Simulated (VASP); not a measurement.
A run of VASP 6.6.1 is set up as follows.

INCAR

```
SYSTEM = La
PREC = Accurate
ENCUT = 400
EDIFF = 1E-6
ISMEAR = -1
SIGMA = 0.1
LREAL = .FALSE.
LASPH = .TRUE.
NELM = 200
ALGO = Normal
ISIF = 2
LWAVE = .FALSE.
LCHARG = .FALSE.
GGA = PE
NBANDS = 12
GGA_COMPAT = .FALSE.
LMAXMIX = 6
```

KPOINTS

```
Automatic mesh
0
G
  1 1 1
  0 0 0
```

Contents of POSCAR:

```
La
1.0
    8.9600000000      0.0000000000      0.0000000000
    0.0000000000      9.4980000000      0.0000000000
    0.0000000000      0.0000000000      8.5120000000
La
1
Direct
    0.5100000000      0.5200000000      0.4900000000
```

Potentials or basis: VASP PAW PBE potentials, release 64 (La).

Command:

```console
$ cat potpaw_PBE.64/La/POTCAR > POTCAR
$ mpirun -np 1 vasp_gam > vasp.out
```

Problem. What does it give for the gap between the frontier levels?

Solution. Zero (an odd number of electrons rules out a gap without spin polarisation).

Caveat: spin-orbit coupling is left out, which moves the levels of the heavy elements.

Run time: the PBE single point behind this needed 2.7 min on one MPI rank of Intel Xeon 6975P-C (Granite Rapids). The host was shared with other jobs.
